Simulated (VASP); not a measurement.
Runs of VASP 6.6.1 on Rh. The structure is that of space group Fm-3m (No. 225), or close to it. The cells are those of the table. 

| task | cell | cutoff (eV) | gap on the mesh (eV) | pressure (GPa) |
| --- | --- | --- | --- | --- |
| single point | a = 2.690 Å, angles 60.0°, 1 atom | 520 | none | (a) |
| electric field gradients | a = 2.709 Å, angles 60.0°, 1 atom | 520 | none | 0.0 |
| relaxation of cell and atoms | relaxed from a = 2.507 Å, angles 60.0°, 1 atom | 600 | none | 0.0 |
| single point | a = 2.709 Å, angles 60.0°, 1 atom | 520 | none | 0.0 |
| electric field gradients | a = 2.727 Å, angles 60.0°, 1 atom | 520 | none | -4.8 |

Alike in all rows: level PBE; potentials or basis VASP PAW PBE potentials, release 64 (Rh_pv); no spin polarisation; k mesh 16 × 16 × 16; smearing fermi-dirac 0.05 eV.

Task: Estimate the missing entries.

Result: (a) 5.5.

A k mesh can miss the band edges, and the runs leave out spin-orbit coupling on Rh.

A gap of «none» marks levels without a gap at the run's occupations.

Run times: 5 timed runs behind this took 15 s to 3.9 min of wall time each (median 21 s), on one MPI rank of AMD EPYC 7R13 or Intel Xeon Platinum 8259CL (Skylake/Cascade Lake). The hosts were shared with other jobs.
